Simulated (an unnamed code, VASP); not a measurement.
Ag: VASP beside the unnamed code

File INCAR:

```
SYSTEM = Ag
PREC = Accurate
ENCUT = 500
EDIFF = 1E-6
ISMEAR = 0
SIGMA = 0.1
LREAL = .FALSE.
LASPH = .TRUE.
NELM = 120
ALGO = Normal
ISIF = 2
LWAVE = .FALSE.
LCHARG = .TRUE.
GGA = PS
LELF = .TRUE.
LVHAR = .TRUE.
NBANDS = 12
GGA_COMPAT = .FALSE.
```

The input KPOINTS:

```
Automatic mesh
0
G
  18 18 18
  0 0 0
```

Contents of POSCAR:

```
Ag
1.0
    0.0000000000      2.0271760675      2.0271760675
    2.0271760675      0.0000000000      2.0271760675
    2.0271760675      2.0271760675      0.0000000000
Ag
1
Direct
    0.0000000000      0.0000000000      0.0000000000
```

Input for the unnamed code:

```yaml
crystal:
  lattice:
    - [0.0, 2.0271760675, 2.0271760675]
    - [2.0271760675, 0.0, 2.0271760675]
    - [2.0271760675, 2.0271760675, 0.0]
  atoms:
    - { symbol: Ag, position: [0.0, 0.0, 0.0] }
basis:
  ecutwfc: 600.0
kpoints:
  mp_grid: { grid: [18, 18, 18] }
hamiltonian:
  xc: pbesol
scf:
  occupations: { method: gaussian, width: 0.1 }
output:
  forces: true
  stress: true
  eigenvalues: true
```

Alike in both runs: task single point; functional PBEsol; k mesh 18 × 18 × 18; occupations gaussian, width 0.1 eV; no spin polarisation.

|  | VASP | unnamed code |
| --- | --- | --- |
| version | VASP 6.6.1 | unnamed code |
| potentials or method | VASP PAW PBE potentials, release 64 (Ag) | scalar-relativistic, plane waves, PAW |
| plane-wave cutoff (eV) | 500 | 600 |
| valence electrons in the cell | 11 | 19 |

|  | VASP | unnamed code | unnamed code less VASP |
| --- | --- | --- | --- |
| gap on the k mesh at the Fermi level (eV) | none | none | - |
| pressure (GPa) | -0.2 | 0.0 | +0.18 |

VASP's potentials were made for PBE, not for PBEsol. A gap of «none» marks a metal or a gap that the smearing closes. VASP's potentials hold 11 valence electrons a cell and the unnamed code's 19, so a difference there can come from the potentials and not from the codes.

How long it took:

- unnamed code: 1.7 s of wall time on 2 threads of an Intel Xeon Platinum 8488C (Sapphire Rapids), started by `dft run input.yaml --threads 2 --pin off --max-ram 5120MiB --backend cpu --events-out ev --progress --plain --runs-dir out`.

Each run was timed once on a host shared with other jobs, which can slow it. A time includes anything else that the run computed. The unnamed code was a development build. These times show the scale of the cost.
